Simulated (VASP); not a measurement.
# W (Im-3m) in VASP: single point with PBE+D3(BJ)

Aim: the single point of W with PBE+D3(BJ).

Everything below comes from runs of VASP 6.6.1. Logs are shortened: lines on timing, memory, paths and dates and some standing lists are left out, and cuts for length are marked.

### 1 The cell of the first run

Symmetry: Im-3m, No. 229, cubic system. Conventional cell: a = 3.160 Å, b = 3.160 Å, c = 3.160 Å, α = 90.00°, β = 90.00°, γ = 90.00°. W (site symmetry m-3m) has 14 W at 2.74 to 3.16 Å within 3.6 Å.

### 2 Single point, PBE+D3(BJ)

INCAR reads:

```
ALGO     = Normal         # electronic algorithm
EDIFF    = 1E-6           # SCF threshold, eV
ENCUT    = 500            # plane-wave cutoff, eV
GGA      = PE             # functional
GGA_COMPAT= F            
ISIF     = 2              # what is computed and relaxed
ISMEAR   = 0              # smearing method
IVDW     = 12             # dispersion correction
LASPH    = T              # aspherical terms in the spheres
LCHARG   = F              # write CHGCAR
LREAL    = F              # projectors in reciprocal space
LWAVE    = F              # write WAVECAR
NBANDS   = 13             # bands
NELM     = 120            # most SCF steps
PREC     = Accurate       # precision mode
SIGMA    = 0.1            # smearing width, eV
```

KPOINTS reads:

```
k-points
0
Gamma
  18 18 18
```

POSCAR reads:

```
W
1.0
   -1.5797573770      1.5797573770      1.5797573770
    1.5797573770     -1.5797573770      1.5797573770
    1.5797573770      1.5797573770     -1.5797573770
W
1
Direct
    0.0000000000      0.0000000000      0.0000000000
```

Potentials or basis: VASP PAW PBE potentials, release 64 (W_sv).

On the command line:

```sh
$ cat potpaw_PBE.64/W_sv/POTCAR > POTCAR
$ mpirun -np 1 vasp_std > vasp.out
```

OUTCAR:

```text
EDIFF = 1E-6
   ENCUT = 500
   GGA = PE
   ISIF = 2
   ISMEAR = 0
   IVDW = 12
   LASPH = T
   LREAL = F
   NELM = 120
   PREC = Accurate
 IVDW          = 12

 ion  position               nearest neighbor table
   1  0.000  0.000  0.000-

  LATTYP: Found a body centered cubic cell.
 ALAT       =     3.1595147540

  Lattice vectors:

 A1 = (  -1.5797573770,   1.5797573770,   1.5797573770)
 A2 = (   1.5797573770,  -1.5797573770,   1.5797573770)
 A3 = (   1.5797573770,   1.5797573770,  -1.5797573770)

Analysis of symmetry for initial positions (statically):
=====================================================================
 Subroutine PRICEL returns:
 Original cell was already a primitive cell.

 Routine SETGRP: Setting up the symmetry group for a
 body centered cubic supercell.

 Subroutine GETGRP returns: Found 48 space group operations
 (whereof 48 operations were pure point group operations)
 out of a pool of 48 trial point group operations.

The static configuration has the point symmetry O_h .

Analysis of symmetry for dynamics (positions and initial velocities):
=====================================================================
 Subroutine PRICEL returns:
 Original cell was already a primitive cell.

 Routine SETGRP: Setting up the symmetry group for a
 body centered cubic supercell.

 Subroutine GETGRP returns: Found 48 space group operations
 (whereof 48 operations were pure point group operations)
 out of a pool of 48 trial point group operations.

The dynamic configuration has the point symmetry O_h .

 Subroutine INISYM returns: Found 48 space group operations
 (whereof 48 operations are pure point group operations),
 and found     1 'primitive' translations

----------------------------------------------------------------------------------------

                                     Primitive cell

  volume of cell :      15.7700

  direct lattice vectors                    reciprocal lattice vectors
    -1.579757377  1.579757377  1.579757377     0.000000000  0.316504298  0.316504298
     1.579757377 -1.579757377  1.579757377     0.316504298  0.000000000  0.316504298
     1.579757377  1.579757377 -1.579757377     0.316504298  0.316504298  0.000000000

  length of vectors
     2.736220041  2.736220041  2.736220041     0.447604671  0.447604671  0.447604671

  position of ions in fractional coordinates (direct lattice)
     0.000000000  0.000000000  0.000000000

  ion indices of the primitive-cell ions
   primitive index   ion index
                 1           1

----------------------------------------------------------------------------------------

 KPOINTS: k-points

Automatic generation of k-mesh.
 Grid dimensions read from file:
 generate k-points for:   18   18   18

 Generating k-lattice:

  Cartesian coordinates                     Fractional coordinates (reciprocal lattice)
     0.000000000  0.017583572  0.017583572     0.055555556  0.000000000  0.000000000
     0.017583572  0.000000000  0.017583572     0.000000000  0.055555556  0.000000000
     0.017583572  0.017583572  0.000000000     0.000000000  0.000000000  0.055555556

  Length of vectors
     0.024866926  0.024866926  0.024866926

  Shift w.r.t. Gamma in fractional coordinates (k-lattice)
     0.000000000  0.000000000  0.000000000

 Subroutine IBZKPT returns following result:
 ===========================================

 Found    195 irreducible k-points:

 Following reciprocal coordinates:
            Coordinates               Weight
  0.000000  0.000000  0.000000      1.000000
  0.055556  0.000000  0.000000     12.000000
  0.111111  0.000000  0.000000     12.000000
  0.166667  0.000000  0.000000     12.000000
  0.222222  0.000000  0.000000     12.000000
  0.277778  0.000000  0.000000     12.000000
[... 16 lines left out ...]
  0.333333  0.111111  0.000000     48.000000
  0.388889  0.111111  0.000000     48.000000
 [... further k-points ...]
   k-points           NKPTS =    195   k-points in BZ     NKDIM =    195   number of bands    NBANDS=     13
   number of dos      NEDOS =    301   number of ions     NIONS =      1
   total plane-waves  NPLWV =   8000
   dimension x,y,z NGX =    20 NGY =   20 NGZ =   20
   dimension x,y,z NGXF=    40 NGYF=   40 NGZF=   40
   ions per type =               1
   NGX,Y,Z   is equivalent  to a cutoff of  12.15, 12.15, 12.15 a.u.
   NGXF,Y,Z  is equivalent  to a cutoff of  24.30, 24.30, 24.30 a.u.
 SYSTEM =  unknown system
   PREC   = accura    normal or accurate (medium, high low for compatibility)
   ISTART =      0    job   : 0-new  1-cont  2-samecut
   ICHARG =      2    charge: 1-file 2-atom 10-const
   ISPIN  =      1    spin polarized calculation?
   LNONCOLLINEAR =      F non collinear calculations
   LSORBIT =      F    spin-orbit coupling
   LASPH  =      T    aspherical Exc in radial PAW
   ENCUT  =  500.0 eV  36.75 Ry    6.06 a.u.   4.99  4.99  4.99*2*pi/ulx,y,z
   NELM   =    120;   NELMIN=  2; NELMDL= -5     # of ELM steps
   EDIFF  = 0.1E-05   stopping-criterion for ELM
   LREAL  =      F    real-space projection
   EDIFFG = 0.1E-04   stopping-criterion for IOM
   NSW    =      0    number of steps for IOM
   IBRION =     -1    ionic relax: 0-MD 1-quasi-New 2-CG
   NFREE  =      0    steps in history (QN), initial steepest desc. (CG)
   ISIF   =      2    stress and relaxation
   ISYM   =      2    0-nonsym 1-usesym 2-fastsym
   POTIM  = 0.5000    time-step for ionic-motion
   TEBEG  =    0.0;   TEEND  =   0.0 temperature during run
   PSTRESS=    0.0 pullay stress
   NELECT =      14.0000    total number of electrons
   NUPDOWN=      -1.0000    fix difference up-down
   EMIN   =  10.00;   EMAX   =-10.00  energy-range for DOS
   EFERMI =   0.00;   METHOD = LEGACY
   ISMEAR =     0;   SIGMA  =   0.10  broadening in eV -4-tet -1-fermi 0-gaus
   EFERMI_NEDOS =   21; number of points for ismear=-14 and -15
   IALGO  =     38    algorithm
   IMIX   =      4    mixing-type and parameters
     AMIX     =   0.40;   BMIX     =  1.00
     AMIX_MAG =   1.60;   BMIX_MAG =  1.00
  volume/ion in A,a.u.               =      15.77       106.42
  Fermi-wavevector in a.u.,A,eV,Ry     =   1.573405  2.973304 33.682616  2.475602
  Thomas-Fermi vector in A             =   2.674694
   LORBIT       =      0    0 simple, 1 ext, 2 COOP (PROOUT), +10 PAW based schemes
   GGA     = PE    functional components
   LHFCALC =     F    Hartree Fock is set to
   AEXX    =    0.0000 exact exchange contribution
   IVDW    =    12    specifies the selected vdW correction
   LEPSILON=     F    determine dielectric tensor
   LRPA    =     F    only Hartree local field effects (RPA)
 non-spin polarized calculation
 Gauss-broadening in eV      SIGMA  =   0.10
  energy-cutoff  :      500.00
  volume of cell :       15.77
 maximum number of plane-waves:       418
   NGX =  9   NGY =  9   NGZ =  9

 number of electron      14.0000004 magnetization

 Free energy of the ion-electron system (eV)
  ---------------------------------------------------
  ext. energy  EPLUGINS =         0.00000000
  ---------------------------------------------------
  free energy    TOTEN  =       -12.94153617 eV

  energy without entropy =      -12.93809155  energy(sigma->0) =      -12.93981386

 E-fermi :  11.5153     XC(G=0): -13.6697

 val. band max:       11.5123984243   @ k =  -0.2778   0.3333   0.2222
 cond. band min:      11.5264143962   @ k =   0.5000   0.5000   0.2222
 fundamental gap:      0.0140159719
 Fermi energy:        11.5153394383

 k-point     1 :       0.0000    0.0000    0.0000
  band No.  band energies     occupation
      1     -62.6542      2.00000
      2     -26.2087      2.00000
      3     -26.2087      2.00000
      4     -26.2087      2.00000
      5       1.8526      2.00000
      6      10.2830      2.00000
      7      10.2830      2.00000
      8      10.2830      2.00000
      9      13.7943      0.00000
     10      13.7943      0.00000
     11      26.0471      0.00000
     12      26.0471      0.00000
     13      26.0471      0.00000

 k-point     2 :       0.0556    0.0000    0.0000
  band No.  band energies     occupation
      1     -62.6501      2.00000
      2     -26.2516      2.00000
      3     -26.2221      2.00000
      4     -26.2089      2.00000
      5       2.0035      2.00000
      6      10.1904      2.00000
      7      10.2624      2.00000
      8      10.4284      2.00000
      9      13.6441      0.00000
     10      13.7949      0.00000
     11      26.1776      0.00000
     12      26.3037      0.00000
     13      26.4226      0.00000

 k-point     3 :       0.1111    0.0000    0.0000
  band No.  band energies     occupation
      1     -62.6384      2.00000
      2     -26.3736      2.00000
      3     -26.2602      2.00000
      4     -26.2096      2.00000
      5       2.4393      2.00000
      6       9.9348      2.00000
      7      10.1730      2.00000
      8      10.8599      2.00000
      9      13.3230      0.00000
     10      13.8040      0.00000
     11      26.5061      0.00000
     12      27.0496      0.00000
     13      27.3821      0.00000
[... 305 lines left out ...]
 k-point    23 :       0.3333    0.1111    0.0000
  band No.  band energies     occupation
      1     -62.5281      2.00000
      2     -27.3483      2.00000
      3     -26.6256      2.00000
      4     -26.2727      2.00000
      5       5.6599      2.00000
      6       8.2238      2.00000
      7      10.2002      2.00000
      8      13.4794      0.00000
      9      14.6758      0.00000
     10      16.9428      0.00000
     11      23.6056      0.00000
     12      24.9245      0.00000
     13      29.4413      0.00000

 k-point    24 :       0.3889    0.1111    0.0000
  band No.  band energies     occupation
      1     -62.5168      2.00000
      2     -27.4380      2.00000
      3     -26.6699      2.00000
      4     -26.2742      2.00000
      5       5.6522      2.00000
      6       8.0813      2.00000
      7      10.9363      2.00000
      8      13.5656      0.00000
      9      14.9080      0.00000
     10      17.9964      0.00000
     11      22.5195      0.00000
     12      24.1151      0.00000
     13      28.4197      0.00000

 [... further k-points ...]

------------------------ aborting loop because EDIFF is reached ----------------------------------------

 Edisp (eV)   -0.69902

 E8    (eV) :    -0.3584

  FORCE on cell =-STRESS in cart. coord.  units (eV):
  Direction    XX          YY          ZZ          XY          YZ          ZX
  --------------------------------------------------------------------------------------
  -------------------------------------------------------------------------------------
  Total       0.05211     0.05211     0.05211     0.00000     0.00000     0.00000
  in kB       5.29421     5.29421     5.29421     0.00000     0.00000     0.00000
  external pressure =        5.29 kB  Pullay stress =        0.00 kB

 VOLUME and BASIS-vectors are now :
 -----------------------------------------------------------------------------
  energy-cutoff  :      500.00
  volume of cell :       15.77
      direct lattice vectors                 reciprocal lattice vectors
    -1.579757377  1.579757377  1.579757377     0.000000000  0.316504298  0.316504298
     1.579757377 -1.579757377  1.579757377     0.316504298  0.000000000  0.316504298
     1.579757377  1.579757377 -1.579757377     0.316504298  0.316504298  0.000000000

 POSITION                                       TOTAL-FORCE (eV/Angst)
 -----------------------------------------------------------------------------------
      0.00000      0.00000      0.00000         0.000000      0.000000      0.000000
 -----------------------------------------------------------------------------------
    total drift:                                0.000000     -0.000000      0.000000

  FREE ENERGIE OF THE ION-ELECTRON SYSTEM (eV)
  ---------------------------------------------------
  free  energy   TOTEN  =       -13.6405517106 eV

  energy  without entropy=      -13.6371070957  energy(sigma->0) =      -13.63882940
```

Wall time 26 s (1 thread of Intel Xeon 8481C, shared host); peak memory 0.16 GiB.

Results:

| Property | Result |
| --- | --- |
| Free energy | -13.6406 eV |
| Pressure | 0.5 GPa |
| Band gap on the k mesh | zero (bands 7 and 8 overlap by 6.44 eV) |
| Dispersion energy per atom | -0.699 eV |

Levels at points of the mesh, in eV from the Fermi level:
```
           k point  band 4  band 5  band 6  band 7  band 8  band 9  band 10  band 11
(0.00, 0.00, 0.00)  -37.72   -9.66   -1.23   -1.23   -1.23    2.28     2.28    14.53
(0.50, 0.00, 0.00)  -37.73   -6.31   -3.59    0.70    2.18    3.16     6.20    11.17
(0.50, 0.50, 0.50)  -38.64   -5.87   -5.87    5.21    5.21    5.21     8.29     8.29
```

Caveat: spin-orbit coupling is left out, which moves the levels of the heavy elements.
